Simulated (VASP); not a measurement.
Write the native input for VASP 6.6.1 that does the following.

| Property | Result |
| --- | --- |
| Task | single point |
| Functional | PBE |
| Potentials or basis | VASP PAW PBE potentials, release 64 (Mn_pv, Y_sv) |
| Cutoff | 520 eV |
| k mesh | 10 × 10 × 10 |
| Occupations | gaussian, width 0.1 eV |
| Spin | collinear spin, ferromagnetic start |
| Starting moments | [0.5, 0.5, 0.5, 0.0] μB |
| Dipole correction | no |
| Further INCAR settings | ALGO = Normal; EDIFF = 1e-06; NBANDS = 37 |

The structure of YMn3 lies in POSCAR:

```
YMn3
1.0
    4.1008586498      0.0000000000      0.0000000000
    0.0000000000      4.1008586498      0.0000000000
    0.0000000000      0.0000000000      4.1008586498
Mn Y
3 1
Direct
    0.0000000000      0.5000000000      0.5000000000
    0.5000000000      0.0000000000      0.5000000000
    0.5000000000      0.5000000000      0.0000000000
    0.0000000000      0.0000000000      0.0000000000
```

These files were run (other wordings do the same):

INCAR

```
PREC = Accurate
ENCUT = 520
EDIFF = 1E-6
ISMEAR = 0
SIGMA = 0.1
LREAL = F
LASPH = T
NELM = 150
ALGO = Normal
ISIF = 2
LWAVE = F
LCHARG = T
ISPIN = 2
MAGMOM = 0.5 0.5 0.5 0
LORBIT = 11
LMAXMIX = 4
GGA = PE
LELF = T
LVHAR = T
NBANDS = 37
```

KPOINTS

```
Automatic mesh
0
Gamma
  10 10 10
```

Potentials or basis: VASP PAW PBE potentials, release 64 (Mn_pv, Y_sv).

Command:

```console
$ cat potpaw_PBE.64/Mn_pv/POTCAR potpaw_PBE.64/Y_sv/POTCAR > POTCAR
$ mpirun -np 1 vasp_std > vasp.out
```

Results of the run:

- Pressure: -0.1 GPa
- Net moment: 9.70 μB per cell
- Site moments: Mn +3.23; Y -0.24 μB
- Valence electrons inside the program's atomic spheres: Mn 11.55; Y 10.00

Run time: 2.1 min on 1 thread of Intel(R) Xeon(R) 6975P-C (Granite Rapids), on a shared host, peak memory 0.35 GiB.
